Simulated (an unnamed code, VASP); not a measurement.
Two plane-wave programs on Ni

File INCAR:

```
  ALGO = Normal
  EDIFF = 1E-6
  ENCUT = 520
  GGA = PS
  ISIF = 2
  ISMEAR = -1
  ISPIN = 2
  LASPH = T
  LCHARG = T
  LELF = T
  LMAXMIX = 4
  LORBIT = 11
  LREAL = F
  LVHAR = T
  LWAVE = F
  MAGMOM = 1 1
  NBANDS = 21
  NELM = 150
  PREC = Accurate
  SIGMA = 0.1
```

KPOINTS

```
k-points
0
Gamma
  18 18 10
```

The input POSCAR:

```
Ni
1.0
    2.1740079104      0.0000000000      0.0000000000
   -1.0870039552      1.8827460784      0.0000000000
    0.0000000000      0.0000000000      3.5669592850
Ni
2
Direct
    0.3333333333      0.6666666667      0.2500000000
    0.6666666667      0.3333333333      0.7500000000
```

Input for the unnamed code:

```yaml
crystal:
  lattice:
    - [2.1740079104, 0.0, 0.0]
    - [-1.0870039552, 1.8827460784, 0.0]
    - [0.0, 0.0, 3.566959285]
  atoms:
    - { symbol: Ni, position: [0.3333333333, 0.6666666667, 0.25], spin: 1.0 }
    - { symbol: Ni, position: [0.6666666667, 0.3333333333, 0.75], spin: 1.0 }
magnetization:
  spin_polarized: true
kpoints:
  mp_grid: { grid: [18, 18, 10] }
scf:
  occupations: { method: fermi_dirac, width: 0.1 }
hamiltonian:
  xc: pbesol
  pseudopotentials: { kind: paw }
output:
  forces: true
  stress: true
  eigenvalues: true
  populations: true
  write_density: true
  write_potential: true
  elf: true
  volumetric_format: npy
```

Change from the starting cell: volume scaled by 0.7, PAW files.

Alike in both runs: task single point; functional PBEsol; k mesh 18 × 18 × 10; occupations fermi-dirac, width 0.1 eV; collinear spin.

```csv
,VASP,unnamed code
version,VASP 6.6.1,unnamed code
potentials or method,"VASP PAW PBE potentials, release 64 (Ni)","PAW with the unnamed code's default frozen-core files, scalar-relativistic"
plane-wave cutoff (eV),520,420
valence electrons in the cell,20,36
```

```tsv
	VASP	unnamed code	unnamed code less VASP
pressure (GPa)	189.4	189.9	+0.49
net moment per atom (μB)	0.49	0.49	+0.006
size of the moment on the site where the two differ most (μB)	0.47	0.51	+0.044
```

VASP's potentials were made for PBE, not for PBEsol. Site moments also hang on the region over which each program counts them. Both programs put the cell under a high pressure, so it lies far from rest at this level. VASP's potentials hold 20 valence electrons a cell and the unnamed code's 36, so a difference there can come from the potentials and not from the codes.

Noted on VASP's run: the cell as given lies far from equilibrium.

Cost of the runs:

- unnamed code: 18 s of wall time on 1 thread of an Arm Neoverse V1, started by `dft run input.yaml --threads 1 --pin off --max-ram 3072MiB --backend cpu --events-out ev --progress --plain --runs-dir out`.

Each time is that of a single run on a host shared with other jobs, which can slow it. A run may also have computed things that aren't shown. The unnamed code was a development build.
